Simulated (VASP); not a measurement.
Write the native input for VASP 6.6.1 that does the following.

```
Task                   : single point
Functional             : PBE
Potentials or basis    : VASP PAW PBE potentials, release 64 (Be, Fe, N)
Cutoff                 : 520 eV
k mesh                 : 12 × 12 × 10
Occupations            : gaussian, width 0.1 eV
Spin                   : no spin polarisation
Dipole correction      : no
Further INCAR settings : ALGO = Fast; EDIFF = 1e-06; NBANDS = 22
```

The structure of BeFe2N2 lies in POSCAR:

```
BeFe2N2
1.0
    3.2361810276      0.0000000000      0.0000000000
    0.0000000000      3.2361810276      0.0000000000
    0.0000000000      0.0000000000      4.3244088075
Be Fe N
1 2 2
Direct
    0.0000000000      0.0000000000      0.0000000000
    0.5000000000      0.5000000000      0.5000000000
    0.0000000000      0.0000000000      0.5000000000
    0.5000000000      0.0000000000      0.7479667238
    0.0000000000      0.5000000000      0.2520332762
```

This cell differs from its parent crystal: atoms taken out.

The input as run:

INCAR

```
SYSTEM = BeFe2N2
ALGO = Fast
EDIFF = 1E-6
ENCUT = 520
GGA = PE
ISIF = 2
ISMEAR = 0
LASPH = .True.
LCHARG = .False.
LREAL = .False.
LWAVE = .False.
NBANDS = 22
NELM = 80
PREC = Accurate
SIGMA = 0.1
```

KPOINTS

```
k-points
0
Gamma
  12 12 10
  0 0 0
```

Potentials or basis: VASP PAW PBE potentials, release 64 (Be, Fe, N).

Run with:

```sh
$ cat potpaw_PBE.64/Be/POTCAR potpaw_PBE.64/Fe/POTCAR potpaw_PBE.64/N/POTCAR > POTCAR
$ mpirun -np 1 vasp_std > vasp.out
```

It gave:

```
Pressure               : 1.1 GPa
Largest force          : 0.135 eV/Å
Band gap on the k mesh : zero (bands 14 and 15 overlap by 0.65 eV)
```

Caveat: the cell differs from its parent crystal (atoms taken out); the run has no spin polarisation.

Wall time 110 s on 1 thread of Oxide Virtual Turin-like Processor (shared host), peak memory 0.24 GiB.
